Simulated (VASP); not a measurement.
# WS2 in VASP: settings compared

Aim: see how the results for WS2 move with the level of theory and the settings. Levels: HSE06, r2SCAN. Tasks: single point.

Everything below comes from runs of VASP 6.6.1. Logs are shortened: lines on timing, memory, paths and dates and some standing lists are left out, and cuts for length are marked.

### 1 The cell of the first run

The cell holds a slab with vacuum, 3 atoms: a = 3.276 Å, b = 3.204 Å, c = 30.833 Å, α = 90.00°, β = 90.00°, γ = 120.74°.

### 2 Single point, HSE06 (uniaxial x strain +3.0%)

POSCAR

```
WS2
1.0
    3.2757203611      0.0000000000      0.0000000000
   -1.6378601806      2.7542301441      0.0000000000
    0.0000000000      0.0000000000     30.8325707176
W S
1 2
Direct
    0.3322971431      0.6645942861      0.2918991116
    0.6671847618      0.3343695236      0.3419593137
    0.6671847618      0.3343695236      0.2418389095
```

INCAR.step1

```
ALGO = Normal
DIPOL = 0.5 0.5 0.292
EDIFF = 1E-5
ENCUT = 520
GGA = PE
IDIPOL = 3
ISIF = 2
ISMEAR = 0
LASPH = T
LCHARG = F
LDIPOL = T
LREAL = F
LWAVE = T
NBANDS = 20
NELM = 80
PREC = Accurate
SIGMA = 0.01
```

INCAR.step2

```
ALGO = Normal
DIPOL = 0.5 0.5 0.292
EDIFF = 1E-7
ENCUT = 520
GGA = PE
HFSCREEN = 0.2079
IDIPOL = 3
ISIF = 2
ISMEAR = 0
ISTART = 1
LASPH = T
LCHARG = F
LDIPOL = T
LHFCALC = T
LREAL = F
LWAVE = F
NBANDS = 20
NELM = 80
PREC = Accurate
PRECFOCK = Normal
SIGMA = 0.01
```

KPOINTS

```
k-points
0
Gamma
  6 6 1
```

Potentials or basis: VASP PAW PBE potentials, release 64 (W_sv, S).

Started as:

```sh
$ cat potpaw_PBE.64/W_sv/POTCAR potpaw_PBE.64/S/POTCAR > POTCAR
$ cp INCAR.step1 INCAR
$ mpirun -np 1 vasp_std > vasp.out
$ cp INCAR.step2 INCAR
$ mpirun -np 1 vasp_std > vasp.out
```

OUTCAR:

```text
EDIFF = 1E-7
   ENCUT = 520
   GGA = PE
   HFSCREEN = 0.2079
   ISIF = 2
   ISMEAR = 0
   ISTART = 1
   LASPH = T
   LHFCALC = T
   LREAL = F
   NELM = 80
   PREC = Accurate
   PRECFOCK = Normal

 ion  position               nearest neighbor table
   1  0.332  0.665  0.292-   2 2.41   3 2.41   2 2.43   3 2.43   2 2.43   3 2.43
   2  0.667  0.334  0.342-   1 2.41   1 2.43   1 2.43
   3  0.667  0.334  0.242-   1 2.41   1 2.43   1 2.43

  Warning from LATTYP: Monoclinic adjustment (A1->A3, A2->A1, A3->A2)!
  LATTYP: Found a base centered orthorhombic cell.
 ALAT       =     3.2757203611
 B/A-ratio  =     1.6816027258
 C/A-ratio  =     9.4124550690

  Lattice vectors:

 A1 = (   1.6378601806,  -2.7542301441,   0.0000000000)
 A2 = (   1.6378601805,   2.7542301441,   0.0000000000)
 A3 = (   0.0000000000,   0.0000000000,  30.8325707176)

Analysis of symmetry for initial positions (statically):
=====================================================================
 Subroutine PRICEL returns:
 Original cell was already a primitive cell.

 Routine SETGRP: Setting up the symmetry group for a
 base centered orthorhombic supercell.

 Subroutine GETGRP returns: Found  4 space group operations
 (whereof  2 operations were pure point group operations)
 out of a pool of  8 trial point group operations.

The static configuration has the point symmetry C_1h.
 The point group associated with its full space group is C_2v.

Analysis of symmetry for dynamics (positions and initial velocities):
=====================================================================
 Subroutine PRICEL returns:
 Original cell was already a primitive cell.

 Routine SETGRP: Setting up the symmetry group for a
 base centered orthorhombic supercell.

 Subroutine GETGRP returns: Found  4 space group operations
 (whereof  2 operations were pure point group operations)
 out of a pool of  8 trial point group operations.

The dynamic configuration has the point symmetry C_1h.
 The point group associated with its full space group is C_2v.

 Subroutine INISYM returns: Found  4 space group operations
 (whereof  2 operations are pure point group operations),
 and found     1 'primitive' translations

----------------------------------------------------------------------------------------

                                     Primitive cell

  volume of cell :     278.1742

  direct lattice vectors                    reciprocal lattice vectors
     3.275720361  0.000000000  0.000000000     0.305276364  0.181538932  0.000000000
    -1.637860181  2.754230144  0.000000000     0.000000000  0.363077865  0.000000000
     0.000000000  0.000000000 30.832570718     0.000000000  0.000000000  0.032433235

  length of vectors
     3.275720361  3.204429693 30.832570718     0.355176072  0.363077865  0.032433235

  position of ions in fractional coordinates (direct lattice)
     0.332297143  0.664594286  0.291899112
     0.667184762  0.334369524  0.341959314
     0.667184762  0.334369524  0.241838909

  ion indices of the primitive-cell ions
   primitive index   ion index
                 1           1
                 2           2
                 3           3

----------------------------------------------------------------------------------------

 KPOINTS: k-points

Automatic generation of k-mesh.
 Grid dimensions read from file:
 generate k-points for:    6    6    1

 Generating k-lattice:

  Cartesian coordinates                     Fractional coordinates (reciprocal lattice)
     0.050879394  0.030256489  0.000000000     0.166666667  0.000000000  0.000000000
     0.000000000  0.060512977  0.000000000     0.000000000  0.166666667  0.000000000
     0.000000000  0.000000000  0.032433235     0.000000000  0.000000000  1.000000000

  Length of vectors
     0.059196012  0.060512977  0.032433235

  Shift w.r.t. Gamma in fractional coordinates (k-lattice)
     0.000000000  0.000000000  0.000000000

 Subroutine IBZKPT returns following result:
 ===========================================

 Found     13 irreducible k-points:

 Following reciprocal coordinates:
            Coordinates               Weight
  0.000000  0.000000  0.000000      1.000000
  0.166667  0.000000  0.000000      4.000000
  0.333333  0.000000  0.000000      4.000000
  0.500000  0.000000  0.000000      2.000000
  0.000000  0.166667  0.000000      2.000000
  0.166667  0.166667  0.000000      4.000000
  0.333333  0.166667  0.000000      4.000000
  0.500000  0.166667  0.000000      4.000000
 -0.333333  0.166667  0.000000      2.000000
  0.000000  0.333333  0.000000      2.000000
  0.166667  0.333333  0.000000      4.000000
  0.333333  0.333333  0.000000      2.000000
  0.000000  0.500000  0.000000      1.000000
   k-points           NKPTS =     13   k-points in BZ     NKDIM =     36   number of bands    NBANDS=     20
   number of dos      NEDOS =    301   number of ions     NIONS =      3
   total plane-waves  NPLWV = 138240
   dimension x,y,z NGX =    24 NGY =   24 NGZ =  240
   dimension x,y,z NGXF=    48 NGYF=   48 NGZF=  480
   ions per type =               1   2
   NGX,Y,Z   is equivalent  to a cutoff of  12.18, 12.45, 12.94 a.u.
   NGXF,Y,Z  is equivalent  to a cutoff of  24.36, 24.90, 25.88 a.u.
 SYSTEM =  unknown system
   PREC   = accura    normal or accurate (medium, high low for compatibility)
   ISTART =      1    job   : 0-new  1-cont  2-samecut
   ICHARG =      0    charge: 1-file 2-atom 10-const
   ISPIN  =      1    spin polarized calculation?
   LNONCOLLINEAR =      F non collinear calculations
   LSORBIT =      F    spin-orbit coupling
   LASPH  =      T    aspherical Exc in radial PAW
   ENCUT  =  520.0 eV  38.22 Ry    6.18 a.u.   6.09  5.96 57.33*2*pi/ulx,y,z
   NELM   =     80;   NELMIN=  2; NELMDL=  0     # of ELM steps
   EDIFF  = 0.1E-06   stopping-criterion for ELM
   LREAL  =      F    real-space projection
   EDIFFG = 0.1E-05   stopping-criterion for IOM
   NSW    =      0    number of steps for IOM
   IBRION =     -1    ionic relax: 0-MD 1-quasi-New 2-CG
   NFREE  =      0    steps in history (QN), initial steepest desc. (CG)
   ISIF   =      2    stress and relaxation
   ISYM   =      3    0-nonsym 1-usesym 2-fastsym
   POTIM  = 0.5000    time-step for ionic-motion
   TEBEG  =    0.0;   TEEND  =   0.0 temperature during run
   PSTRESS=    0.0 pullay stress
   NELECT =      26.0000    total number of electrons
   NUPDOWN=      -1.0000    fix difference up-down
   EMIN   =  10.00;   EMAX   =-10.00  energy-range for DOS
   EFERMI =   0.00;   METHOD = LEGACY
   ISMEAR =     0;   SIGMA  =   0.01  broadening in eV -4-tet -1-fermi 0-gaus
   EFERMI_NEDOS =   21; number of points for ismear=-14 and -15
   IALGO  =     38    algorithm
   IMIX   =      1    mixing-type and parameters
     AMIX     =   0.40;   BMIX     =  1.00
     AMIX_MAG =   1.60;   BMIX_MAG =  1.00
  volume/ion in A,a.u.               =      92.72       625.74
  Fermi-wavevector in a.u.,A,eV,Ry     =   0.742951  1.403974  7.510098  0.551977
  Thomas-Fermi vector in A             =   1.837952
   LORBIT       =      0    0 simple, 1 ext, 2 COOP (PROOUT), +10 PAW based schemes
   GGA     = PE    functional components
   LHFCALC =     T    Hartree Fock is set to
   PRECFOCK=normal    Normal, Fast or Accurate (Low or Medium for compatibility)
   ENCUT4O =  -1.0   cutoff for four orbital integrals eV
   NKREDX  =     1    reduce k-point grid by
   NKREDY  =     1    reduce k-point grid by
   NKREDZ  =     1    reduce k-point grid by
   AEXX    =    0.2500 exact exchange contribution
   HFSCREEN=    0.2079 screening length (either q_TF or 0.3 A-1)
   HFSCREENC=   0.2079 screening length for correlation (either q_TF or 0.3 A-1)
   ENCUTFOCK=  -1.0 apply spherical cutoff to Coloumb kernel
   IVDW    =     0    specifies the selected vdW correction
   LEPSILON=     F    determine dielectric tensor
   LRPA    =     F    only Hartree local field effects (RPA)
 non-spin polarized calculation
 Gauss-broadening in eV      SIGMA  =   0.01
  energy-cutoff  :      520.00
  volume of cell :      278.17
 maximum number of plane-waves:      7548
  NGX = 20; NGY = 18; NGZ =180

 number of electron      26.0000002 magnetization

 dipolmoment           0.000000      0.000000      0.000002 electrons x Angstroem

 Free energy of the ion-electron system (eV)
  ---------------------------------------------------
  ext. energy  EPLUGINS =         0.00000000
  ---------------------------------------------------
  free energy    TOTEN  =       -28.05231061 eV

  energy without entropy =      -28.05231061  energy(sigma->0) =      -28.05231061

 E-fermi :  -3.3213     XC(G=0):  -2.0364

 val. band max:       -3.6007154429   @ k =   0.0000   0.0000   0.0000
 cond. band min:      -1.6851256922   @ k =   0.3333   0.3333   0.0000
 fundamental gap:      1.9155897507
 Fermi energy:        -3.3213472342

 k-point     1 :       0.0000    0.0000    0.0000
  band No.  band energies     occupation
      1     -81.8349      2.00000
      2     -44.5830      2.00000
      3     -44.4620      2.00000
      4     -44.4170      2.00000
      5     -20.0451      2.00000
      6     -18.2050      2.00000
[... 12 lines left out ...]
     19       2.2008      0.00000
     20       2.4153      0.00000

 k-point     2 :       0.1667    0.0000    0.0000
  band No.  band energies     occupation
      1     -81.8305      2.00000
      2     -44.5671      2.00000
      3     -44.5434      2.00000
      4     -44.4464      2.00000
      5     -19.5929      2.00000
      6     -18.0569      2.00000
[... 12 lines left out ...]
     19       2.7266      0.00000
     20       3.0612      0.00000
[... 212 lines left out ...]
      3     -44.6809      2.00000
      4     -44.5088      2.00000
      5     -17.5478      2.00000
      6     -17.3392      2.00000
[... 12 lines left out ...]
     19       4.0769      0.00000
     20       6.4239      0.00000

 k-point    13 :       0.0000    0.5000    0.0000
  band No.  band energies     occupation
      1     -81.8149      2.00000
      2     -44.7982      2.00000
      3     -44.5594      2.00000
      4     -44.5127      2.00000
      5     -17.7998      2.00000
      6     -17.4201      2.00000
[... 12 lines left out ...]
     19       4.7099      0.00000
     20       5.0950      0.00000

------------------------ aborting loop because EDIFF is reached ----------------------------------------

 vacuum level on the upper side and lower side of the slab       (xc-potential included)         0.001         0.001

  FORCE on cell =-STRESS in cart. coord.  units (eV):
  Direction    XX          YY          ZZ          XY          YZ          ZX
  --------------------------------------------------------------------------------------
  -------------------------------------------------------------------------------------
  Total       -3.4682585     -1.6992379     -0.7925755      0.0000000      0.0000000      0.0000000
  in kB      -19.9758493     -9.7869638     -4.5649334      0.0000000      0.0000000      0.0000000
  external PRESSURE =     -11.4425822 kB  Pullay stress =       0.0000000 kB

 VOLUME and BASIS-vectors are now :
 -----------------------------------------------------------------------------
  energy-cutoff  :      520.00
  volume of cell :      278.17
      direct lattice vectors                 reciprocal lattice vectors
     3.275720361  0.000000000  0.000000000     0.305276364  0.181538932  0.000000000
    -1.637860181  2.754230144  0.000000000     0.000000000  0.363077865  0.000000000
     0.000000000  0.000000000 30.832570718     0.000000000  0.000000000  0.032433235

 POSITION                                       TOTAL-FORCE (eV/Angst)
 -----------------------------------------------------------------------------------
      0.00000      1.83045      9.00000        -0.000000      0.010728     -0.000000
      1.63786      0.92093     10.54348         0.000000     -0.005364     -0.246176
      1.63786      0.92093      7.45652         0.000000     -0.005364      0.246176
 -----------------------------------------------------------------------------------
    total drift:                               -0.000001      0.000006     -0.000018

  FREE ENERGIE OF THE ION-ELECTRON SYSTEM (eV)
  ---------------------------------------------------
  free  energy   TOTEN  =       -28.0523106103 eV

  energy  without entropy=      -28.0523106103  energy(sigma->0) =      -28.05231061

 vacuum level on the upper side and lower side of the slab         2.413         2.413
```

Wall time 74 min (1 thread of Intel Xeon 6975P-C (Granite Rapids), shared host); peak memory 0.57 GiB.

Results:

* Free energy: -28.0523 eV
* Largest force: 0.246 eV/Å
* Band gap on the k mesh: 1.92 eV (least direct gap 2.07 eV)

Forces on the atoms (eV/Å):
```
W    0.000  0.011  0.000
S    0.000 -0.005 -0.246
S    0.000 -0.005  0.246
```

Levels at points of the mesh, in eV from the valence-band top:
```csv
k point,band 11,band 12,band 13,band 14,band 15,band 16
"(0.00, 0.00, 0.00)",-2.24,-2.04,0.00,3.28,3.42,3.46
"(0.50, 0.00, 0.00)",-2.54,-1.75,-1.26,3.12,3.73,4.77
"(0.00, 0.50, 0.00)",-2.43,-2.04,-1.11,3.23,3.73,4.66
```

Caveat: the cell differs from its parent crystal (uniaxial x strain +3.0%); the PAW data sets were made with another functional, which shifts forces and pressure a little; spin-orbit coupling is left out, which moves the levels of the heavy elements.

(Continued in part 2 of 2.)
